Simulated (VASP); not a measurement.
# NdGaO2 (P4/mmm) in VASP: a series of runs

NdGaO2 is run at these levels: PBE; tasks: single point.

Program: VASP 6.6.1. These are calculated values, not measurements. Logs are shortened: lines on timing, memory, paths and dates and some standing lists are left out, and cuts for length are marked.

### Step 1. The cell of the first run

Symmetry: P4/mmm, No. 123, tetragonal system. Conventional cell: a = 3.486 Å, b = 3.486 Å, c = 4.930 Å, α = 90.00°, β = 90.00°, γ = 90.00°. Nd (site symmetry 4/mmm) has 6 O at 2.47 Å within 3.3 Å. Ga (site symmetry 4/mmm) has 6 O at 2.47 Å within 3.3 Å. Within 3.3 Å of O (site symmetry 4/mmm) lie 4 Nd at 2.47 Å and 2 Ga at 2.47 Å. O (site symmetry 4/mmm) has 4 Ga at 2.47 Å and 2 Nd at 2.47 Å within 3.3 Å.

The cell was generated, and may not be a known phase.

### Step 2. Single point, PBE

The input, INCAR:

```
ALGO     = Normal         # electronic algorithm
EDIFF    = 1E-6           # SCF threshold, eV
ENCUT    = 600            # plane-wave cutoff, eV
GGA      = PE             # functional
GGA_COMPAT= F            
ISIF     = 2              # what is computed and relaxed
ISMEAR   = 0              # smearing method
LASPH    = T              # aspherical terms in the spheres
LCHARG   = F              # write CHGCAR
LMAXMIX  = 6              # l up to which the mixer works
LREAL    = F              # projectors in reciprocal space
LWAVE    = F              # write WAVECAR
NBANDS   = 28             # bands
NELM     = 200            # most SCF steps
PREC     = Accurate       # precision mode
SIGMA    = 0.1            # smearing width, eV
```

The input, KPOINTS:

```
k-points
0
Gamma
  6 6 4
```

The input, POSCAR:

```
NdGaO2
1.0
    3.4860730400      0.0000000000      0.0000000000
    0.0000000000      3.4860730400      0.0000000000
    0.0000000000      0.0000000000      4.9302792200
Nd Ga O
1 1 2
Direct
    0.0000000000      0.0000000000      0.0000000000
    0.5000000000      0.5000000000      0.5000000000
    0.5000000000      0.5000000000      0.0000000000
    0.0000000000      0.0000000000      0.5000000000
```

Potentials or basis: VASP PAW PBE potentials, release 64 (Nd, Ga_d, O).

The run is started by

```sh
$ cat potpaw_PBE.64/Nd/POTCAR potpaw_PBE.64/Ga_d/POTCAR potpaw_PBE.64/O/POTCAR > POTCAR
$ mpirun -np 1 vasp_std > vasp.out
```

OUTCAR:

```text
EDIFF = 1E-6
   ENCUT = 600
   GGA = PE
   ISIF = 2
   ISMEAR = 0
   LASPH = T
   LREAL = F
   NELM = 200
   PREC = Accurate

 ion  position               nearest neighbor table
   1  0.000  0.000  0.000-   3 2.47   3 2.47   3 2.47   3 2.47   4 2.47   4 2.47
   2  0.500  0.500  0.500-
   3  0.500  0.500  0.000-   1 2.47   1 2.47   1 2.47   1 2.47
   4  0.000  0.000  0.500-   1 2.47   1 2.47

  LATTYP: Found a simple tetragonal cell.
 ALAT       =     3.4860730400
 C/A-ratio  =     1.4142788070

  Lattice vectors:

 A1 = (   3.4860730400,   0.0000000000,   0.0000000000)
 A2 = (   0.0000000000,   3.4860730400,   0.0000000000)
 A3 = (   0.0000000000,   0.0000000000,   4.9302792200)

Analysis of symmetry for initial positions (statically):
=====================================================================
 Subroutine PRICEL returns:
 Original cell was already a primitive cell.

 Routine SETGRP: Setting up the symmetry group for a
 simple tetragonal supercell.

 Subroutine GETGRP returns: Found 16 space group operations
 (whereof 16 operations were pure point group operations)
 out of a pool of 16 trial point group operations.

The static configuration has the point symmetry D_4h.

Analysis of symmetry for dynamics (positions and initial velocities):
=====================================================================
 Subroutine PRICEL returns:
 Original cell was already a primitive cell.

 Routine SETGRP: Setting up the symmetry group for a
 simple tetragonal supercell.

 Subroutine GETGRP returns: Found 16 space group operations
 (whereof 16 operations were pure point group operations)
 out of a pool of 16 trial point group operations.

The dynamic configuration has the point symmetry D_4h.

 Subroutine INISYM returns: Found 16 space group operations
 (whereof 16 operations are pure point group operations),
 and found     1 'primitive' translations

----------------------------------------------------------------------------------------

                                     Primitive cell

[... 86 lines left out ...]
   ISTART =      0    job   : 0-new  1-cont  2-samecut
   ICHARG =      2    charge: 1-file 2-atom 10-const
   ISPIN  =      1    spin polarized calculation?
   LNONCOLLINEAR =      F non collinear calculations
   LSORBIT =      F    spin-orbit coupling
   LASPH  =      T    aspherical Exc in radial PAW
   ENCUT  =  600.0 eV  44.10 Ry    6.64 a.u.   6.96  6.96  9.85*2*pi/ulx,y,z
   NELM   =    200;   NELMIN=  2; NELMDL= -5     # of ELM steps
   EDIFF  = 0.1E-05   stopping-criterion for ELM
   LREAL  =      F    real-space projection
   EDIFFG = 0.1E-04   stopping-criterion for IOM
   NSW    =      0    number of steps for IOM
   IBRION =     -1    ionic relax: 0-MD 1-quasi-New 2-CG
   NFREE  =      0    steps in history (QN), initial steepest desc. (CG)
   ISIF   =      2    stress and relaxation
   ISYM   =      2    0-nonsym 1-usesym 2-fastsym
   POTIM  = 0.5000    time-step for ionic-motion
   TEBEG  =    0.0;   TEEND  =   0.0 temperature during run
   PSTRESS=    0.0 pullay stress
   NELECT =      39.0000    total number of electrons
   NUPDOWN=      -1.0000    fix difference up-down
   EMIN   =  10.00;   EMAX   =-10.00  energy-range for DOS
   EFERMI =   0.00;   METHOD = LEGACY
   ISMEAR =     0;   SIGMA  =   0.10  broadening in eV -4-tet -1-fermi 0-gaus
   EFERMI_NEDOS =   21; number of points for ismear=-14 and -15
   IALGO  =     38    algorithm
   IMIX   =      4    mixing-type and parameters
     AMIX     =   0.40;   BMIX     =  1.00
     AMIX_MAG =   1.60;   BMIX_MAG =  1.00
  volume/ion in A,a.u.               =      14.98       101.08
  Fermi-wavevector in a.u.,A,eV,Ry     =   1.418779  2.681104 27.387643  2.012935
  Thomas-Fermi vector in A             =   2.539869
   LORBIT       =      0    0 simple, 1 ext, 2 COOP (PROOUT), +10 PAW based schemes
   GGA     = PE    functional components
   LHFCALC =     F    Hartree Fock is set to
   AEXX    =    0.0000 exact exchange contribution
   IVDW    =     0    specifies the selected vdW correction
   LEPSILON=     F    determine dielectric tensor
   LRPA    =     F    only Hartree local field effects (RPA)
 non-spin polarized calculation
 Gauss-broadening in eV      SIGMA  =   0.10
  energy-cutoff  :      600.00
  volume of cell :       59.92
 maximum number of plane-waves:      2026
 NGX is ok and might be reduce to    28
   NGX = 13   NGY = 13   NGZ = 19

 number of electron      38.9999983 magnetization

 Free energy of the ion-electron system (eV)
  ---------------------------------------------------
  ext. energy  EPLUGINS =         0.00000000
  ---------------------------------------------------
  free energy    TOTEN  =       -25.26323972 eV

  energy without entropy =      -25.14478323  energy(sigma->0) =      -25.20401147

 E-fermi :   5.9883     XC(G=0): -11.1341

 val. band max:        5.9879084564   @ k =   0.5000   0.3333   0.0000
 cond. band min:       5.9893809868   @ k =   0.3333   0.3333   0.2500
 fundamental gap:      0.0014725304
 Fermi energy:         5.9883200795

 k-point     1 :       0.0000    0.0000    0.0000
  band No.  band energies     occupation
      1     -31.1831      2.00000
      2     -13.0513      2.00000
      3     -12.6672      2.00000
      4     -12.5277      2.00000
      5     -12.1333      2.00000
      6     -12.1333      2.00000
[... 733 lines left out ...]
     27       8.6238      0.00000
     28       9.7460      0.00000

 [... further k-points ...]

------------------------ aborting loop because EDIFF is reached ----------------------------------------

  FORCE on cell =-STRESS in cart. coord.  units (eV):
  Direction    XX          YY          ZZ          XY          YZ          ZX
  --------------------------------------------------------------------------------------
  -------------------------------------------------------------------------------------
  Total        0.5098200      0.5098200     -1.3454875      0.0000000      0.0000000      0.0000000
  in kB       13.6327342     13.6327342    -35.9787249      0.0000000      0.0000000      0.0000000
  external PRESSURE =      -2.9044188 kB  Pullay stress =       0.0000000 kB

 VOLUME and BASIS-vectors are now :
 -----------------------------------------------------------------------------
  energy-cutoff  :      600.00
  volume of cell :       59.92
      direct lattice vectors                 reciprocal lattice vectors
     3.486073040  0.000000000  0.000000000     0.286855722  0.000000000  0.000000000
     0.000000000  3.486073040  0.000000000     0.000000000  0.286855722  0.000000000
     0.000000000  0.000000000  4.930279220     0.000000000  0.000000000  0.202828269

 POSITION                                       TOTAL-FORCE (eV/Angst)
 -----------------------------------------------------------------------------------
      0.00000      0.00000      0.00000         0.000000      0.000000      0.000000
      1.74304      1.74304      2.46514         0.000000      0.000000      0.000000
      1.74304      1.74304      0.00000         0.000000      0.000000      0.000000
      0.00000      0.00000      2.46514         0.000000      0.000000      0.000000
 -----------------------------------------------------------------------------------
    total drift:                                0.000000      0.000000      0.000000

  FREE ENERGIE OF THE ION-ELECTRON SYSTEM (eV)
  ---------------------------------------------------
  free  energy   TOTEN  =       -25.2632397229 eV

  energy  without entropy=      -25.1447832266  energy(sigma->0) =      -25.20401147
```

OSZICAR:

```text
N       E                     dE             d eps       ncg     rms          rms(c)
DAV:   1     0.362756200239E+03    0.36276E+03   -0.18775E+04  2212   0.403E+03
DAV:   2     0.393146523096E+02   -0.32344E+03   -0.29785E+03  2456   0.548E+02
DAV:   3    -0.267812975981E+02   -0.66096E+02   -0.61986E+02  2776   0.248E+02
DAV:   4    -0.315432170345E+02   -0.47619E+01   -0.44573E+01  3072   0.558E+01
[... 19 lines left out ...]
DAV:  24    -0.252632353701E+02   -0.14623E-04   -0.88212E-05  2540   0.647E-02    0.534E-02
DAV:  25    -0.252632426886E+02   -0.73185E-05   -0.40813E-06  1536   0.239E-02    0.111E-01
DAV:  26    -0.252632373784E+02    0.53102E-05   -0.22076E-05  1872   0.370E-02    0.669E-03
DAV:  27    -0.252632395813E+02   -0.22029E-05   -0.19768E-06  1360   0.204E-02    0.343E-02
DAV:  28    -0.252632397229E+02   -0.14162E-06   -0.67034E-07  1140   0.160E-02
   1 F= -.25263240E+02 E0= -.25204011E+02  d E =-.118456E+00
```

stdout:

```text
POSCAR found type information on POSCAR NdGaO
 POSCAR found :  3 types and       4 ions
 scaLAPACK will be used
 LDA part: xc-table for (Slater+PW92), standard interpolation
 POSCAR, INCAR and KPOINTS ok, starting setup
 FFT: planning ... GRIDC
 FFT: planning ... GRID_SOFT
 FFT: planning ... GRID
 WAVECAR not read
 entering main loop
```

It took 87 s on 1 thread of Intel Xeon (Emerald Rapids), shared host; peak memory 0.23 GiB.

Results:

* Free energy: -25.2632 eV
* Pressure: -0.3 GPa
* Band gap on the k mesh: zero (an odd number of electrons rules out a gap without spin polarisation)

Levels at points of the mesh, in eV from the Fermi level:
```tsv
k point	band 15	band 16	band 17	band 18	band 19	band 20	band 21	band 22	band 23	band 24
(0.00, 0.00, 0.00)	-4.06	-3.69	-3.69	-3.28	-0.38	0.04	0.11	0.20	0.20	0.41
(0.50, 0.00, 0.00)	-5.36	-3.21	-3.18	-0.09	-0.04	0.10	0.20	0.22	0.31	0.36
(0.50, 0.50, 0.00)	-3.59	-3.59	-3.19	-3.10	0.03	0.03	0.18	0.37	0.37	0.40
(0.00, 0.00, 0.50)	-3.97	-3.94	-3.94	-1.52	-0.27	0.04	0.08	0.08	0.08	0.16
(0.50, 0.00, 0.50)	-4.72	-3.64	-3.34	-0.21	-0.20	-0.08	0.08	0.08	0.28	0.31
(0.50, 0.50, 0.50)	-4.54	-3.62	-3.62	-0.69	-0.03	-0.03	0.16	0.18	0.25	0.25
```

Caveat: spin-orbit coupling is left out, which moves the levels of the heavy elements; an odd number of electrons without spin polarisation forces a metal; a magnetic or distorted state may lie lower; the run has no spin polarisation; semilocal functionals describe open f shells poorly, which spoils levels, moments and volumes. Spin polarisation is off, so any magnetic state and its effect on volume and gap are missing.

### Step 3. Single point, PBE

This run uses another cell than the first one, of 15.60 Å³/atom.

The input, INCAR:

```
SYSTEM = NdGaO2
PREC     = Accurate       ! precision mode
ENCUT    = 600            ! plane-wave cutoff, eV
EDIFF    = 1E-6           ! SCF threshold, eV
ISMEAR   = 0              ! smearing method
SIGMA    = 0.1            ! smearing width, eV
LREAL    = .FALSE.        ! projectors in reciprocal space
LASPH    = .TRUE.         ! aspherical terms in the spheres
NELM     = 200            ! most SCF steps
ALGO     = Normal         ! electronic algorithm
ISIF     = 2              ! what is computed and relaxed
LWAVE    = .FALSE.        ! write WAVECAR
LCHARG   = .FALSE.        ! write CHGCAR
GGA      = PE             ! functional
NBANDS   = 28             ! bands
GGA_COMPAT= .FALSE.      
LMAXMIX  = 6              ! l up to which the mixer works
```

The input, KPOINTS:

```
regular mesh
0
G
  14 14 10
  0 0 0
```

The input, POSCAR:

```
NdGaO2
1.0
    3.5872260769      0.0000000000      0.0000000000
    0.0000000000      3.5872260769      0.0000000000
    0.0000000000      0.0000000000      4.8477202344
Nd Ga O
1 1 2
Direct
    0.0000000000      0.0000000000      0.0000000000
    0.5000000000      0.5000000000      0.5000000000
    0.5000000000      0.5000000000      0.0000000000
    0.0000000000      0.0000000000      0.5000000000
```

Potentials or basis: VASP PAW PBE potentials, release 64 (Nd, Ga_d, O).

The run is started by

```sh
$ cat potpaw_PBE.64/Nd/POTCAR potpaw_PBE.64/Ga_d/POTCAR potpaw_PBE.64/O/POTCAR > POTCAR
$ mpirun -np 1 vasp_std > vasp.out
```

Run time: 12 min. Hardware: 1 thread of Intel Xeon (Emerald Rapids), shared host; peak memory 0.59 GiB.

Results (log left out):

```yaml
Free_energy: -25.2671 eV
Pressure: -3.3 GPa
Band_gap_on_the_k_mesh: zero (an odd number of electrons rules out a gap without spin polarisation)
```

Stress tensor (GPa, compression positive):
```
-2.40  0.00  0.00
 0.00 -2.40  0.00
 0.00  0.00 -5.23
```

Levels at points of the mesh, in eV from the Fermi level:
```
           k point  band 16  band 17  band 18  band 19  band 20  band 21  band 22  band 23  band 24  band 25
(0.00, 0.00, 0.00)    -3.50    -3.50    -3.06    -0.20     0.03     0.15     0.19     0.19     0.45     0.63
(0.50, 0.00, 0.00)    -3.12    -2.99    -0.12    -0.04     0.05     0.16     0.20     0.29     0.30     0.44
(0.50, 0.50, 0.00)    -3.54    -3.22    -2.93     0.03     0.03     0.14     0.37     0.37     0.39     0.49
(0.00, 0.00, 0.50)    -3.80    -3.80    -1.23    -0.06     0.03     0.06     0.06     0.12     0.16     0.61
(0.50, 0.00, 0.50)    -3.35    -3.28    -0.21    -0.17    -0.08     0.06     0.10     0.28     0.28     1.20
(0.50, 0.50, 0.50)    -3.61    -3.61    -0.44    -0.04    -0.04     0.14     0.16     0.23     0.23     0.39
```

Caveat: the cell stands under tension; spin-orbit coupling is left out, which moves the levels of the heavy elements; an odd number of electrons without spin polarisation forces a metal; a magnetic or distorted state may lie lower; the run has no spin polarisation; semilocal functionals describe open f shells poorly, which spoils levels, moments and volumes. With open d or f shells a metallic result of PBE can be an artefact of self-interaction; +U or a hybrid may open a gap.
